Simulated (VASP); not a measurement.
Here is a VASP 6.6.1 calculation.

Contents of INCAR:

```
SYSTEM = SiC
PREC = Accurate ; ENCUT = 520
EDIFF = 1E-7 ; ISMEAR = 0
SIGMA = 0.05 ; LREAL = Auto
LASPH = .TRUE. ; NELM = 80
ALGO = Normal ; ISIF = 2
LWAVE = .FALSE. ; LCHARG = .FALSE.
LDIPOL = .TRUE. ; IDIPOL = 3
DIPOL = 0.5 0.5 0.499 ; GGA = PE
IVDW = 12 ; NBANDS = 106
LUSENCCL = .FALSE.
```

File KPOINTS:

```
Automatic mesh
0
G
  5 3 1
  0 0 0
```

File POSCAR:

```
SiC
1.0
    6.1499993419      0.0000000000      0.0000000000
    0.0000000000      8.6974124780      0.0000000000
    0.0000000000      0.0000000000     23.1499993419
Si C
20 20
Direct
    0.2500000000      0.7500000000      0.3671706368
    0.2500000000      0.2500000000      0.3671706368
    0.7500000000      0.7500000000      0.3671706368
    0.7500000000      0.2500000000      0.3671706368
    0.5000000000      0.5000000000      0.4335853184
    0.5000000000      0.0000000000      0.4335853184
    0.0000000000      0.5000000000      0.4335853184
    0.0000000000      0.0000000000      0.4335853184
    0.7500000000      0.2458525241      0.4993696990
    0.7500000000      0.7458525241      0.4993696990
    0.2500000000      0.2458525241      0.4993696990
    0.2500000000      0.7458525241      0.4993696990
    0.0000000000     -0.0017758188      0.5690581471
    0.0000000000      0.4982241812      0.5690581471
    0.5000000000     -0.0017758188      0.5690581471
    0.5000000000      0.4982241812      0.5690581471
    0.2500000000      0.7227760710      0.6226648693
    0.2500000000      0.2227760710      0.6226648693
    0.7500000000      0.7227760710      0.6226648693
    0.7500000000      0.2227760710      0.6226648693
    0.5000000000      0.1250000000      0.3671706368
    0.5000000000      0.6250000000      0.3671706368
    0.0000000000      0.1250000000      0.3671706368
    0.0000000000      0.6250000000      0.3671706368
    0.7500000000      0.8750000000      0.4335853184
    0.7500000000      0.3750000000      0.4335853184
    0.2500000000      0.8750000000      0.4335853184
    0.2500000000      0.3750000000      0.4335853184
    0.0000000000      0.6217618014      0.5007448076
    0.0000000000      0.1217618014      0.5007448076
    0.5000000000      0.6217618014      0.5007448076
    0.5000000000      0.1217618014      0.5007448076
    0.2500000000      0.3754588520      0.5669999138
    0.2500000000      0.8754588520      0.5669999138
    0.7500000000      0.3754588520      0.5669999138
    0.7500000000      0.8754588520      0.5669999138
    0.5000000000      0.1246293858      0.6339432403
    0.5000000000      0.6246293858      0.6339432403
    0.0000000000      0.1246293858      0.6339432403
    0.0000000000      0.6246293858      0.6339432403
```

Potentials or basis: VASP PAW PBE potentials, release 64 (Si, C).

Launch:

```console
$ cat potpaw_PBE.64/Si/POTCAR potpaw_PBE.64/C/POTCAR > POTCAR
$ mpirun -np 1 vasp_std > vasp.out
```

(1) Predict the largest force.

(2) Predict the band gap on the k mesh.

(3) Estimate the dispersion energy per atom.

Answers

(1) 3.280 eV/Å.

(2) 0.01 eV.

(3) -0.231 eV.

Caveat: the smearing spreads over this small gap; semilocal functionals underestimate gaps, and a narrow one can read as zero.

The PBE+D3(BJ) single point behind this (40 atoms in its input) needed 4.3 min on one NVIDIA H100 GPU, with one MPI rank of AMD EPYC 7R13 (Zen 3). The host and GPU were shared with other jobs.
